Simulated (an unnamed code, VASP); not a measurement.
CdF2 in VASP and in the unnamed code

Contents of INCAR:

```
  PREC = Accurate
  ENCUT = 700
  EDIFF = 1E-7
  ISMEAR = 0
  SIGMA = 0.02
  LREAL = F
  LASPH = T
  NELM = 120
  ALGO = Normal
  ISIF = 3
  LWAVE = F
  LCHARG = F
  GGA = PE
  IBRION = 2
  NSW = 100
  EDIFFG = -0.01
  GGA_COMPAT = F
  NELMIN = 4
```

The input KPOINTS:

```
regular mesh
0
Gamma
  6 6 4
```

POSCAR

```
CdF2
1.0
    3.8524944417      0.0000000000      0.0000000000
    0.0000000000      3.8524944417      0.0000000000
    0.0000000000      0.0000000000      5.5599671426
Cd F
1 2
Direct
    0.0000000000      0.0000000000      0.0000000000
    0.5000000000      0.0000000000      0.1712881996
    0.0000000000      0.5000000000      0.8287118004
```

Input for the unnamed code:

```yaml
crystal:
  lattice:
    - [3.8524944417, 0.0, 0.0]
    - [0.0, 3.8524944417, 0.0]
    - [0.0, 0.0, 5.5599671426]
  atoms:
    - { symbol: Cd, position: [0.0, 0.0, 0.0] }
    - { symbol: F, position: [0.5, 0.0, 0.1712881996] }
    - { symbol: F, position: [0.0, 0.5, 0.8287118004] }
basis:
  ecutwfc: 420
kpoints:
  mp_grid: { grid: [6, 6, 4] }
hamiltonian:
  xc: pbe
scf:
  occupations: { method: gaussian, width: 0.02 }
output:
  forces: true
  stress: true
  eigenvalues: true
relax:
  adjacent_minimum: "off"
  f_tol: 0.01
  max_steps: 80
  cell: { stress_tol: 0.05 }
```

Change from the starting cell: ordered vacancies on the cation sites of zinc blende (P-4m2, No. 115).

Alike in both runs: task relaxation of cell and atoms; functional PBE; k mesh 6 × 6 × 4; occupations gaussian, width 0.02 eV; no spin polarisation.

|  | VASP | unnamed code |
| --- | --- | --- |
| version | VASP 6.6.1 | unnamed code |
| potentials or method | VASP PAW PBE potentials, release 64 (Cd_sv_GW, F) | scalar-relativistic, plane waves, PAW |
| plane-wave cutoff (eV) | 700 | 420 |
| valence electrons in the cell | 34 | 34 |

```tsv
	VASP	unnamed code	unnamed code less VASP
gap on the k mesh at the Fermi level, each at its own relaxed structure (eV)	2.60	2.65	+0.053
relaxed volume (Å³/atom)	15.59	15.70	+0.113
relaxed length of the cell vector where the two differ most in proportion (Å)	3.284	3.296	+0.0121
```

Noted on VASP's run: the volume moved by over 15 %.

Run times:

|  | VASP | unnamed code |
| --- | --- | --- |
| wall time | not given | 205 s |
| run on | 1 core | 1 thread |
| processor | Intel Xeon Platinum 8488C (Sapphire Rapids) | Arm Neoverse N1 |
| launch command | `mpirun -np 1 vasp_std > vasp.out` | `dft run input.yaml --threads 1 --pin off --max-ram 2560MiB --backend cpu --events-out ev --progress --plain --runs-dir out` |

Each run was timed once on a host shared with other jobs, which can slow it. The unnamed code's time covers its whole relaxation, of 23 steps. The unnamed code was a development build. These times show the scale of the cost.
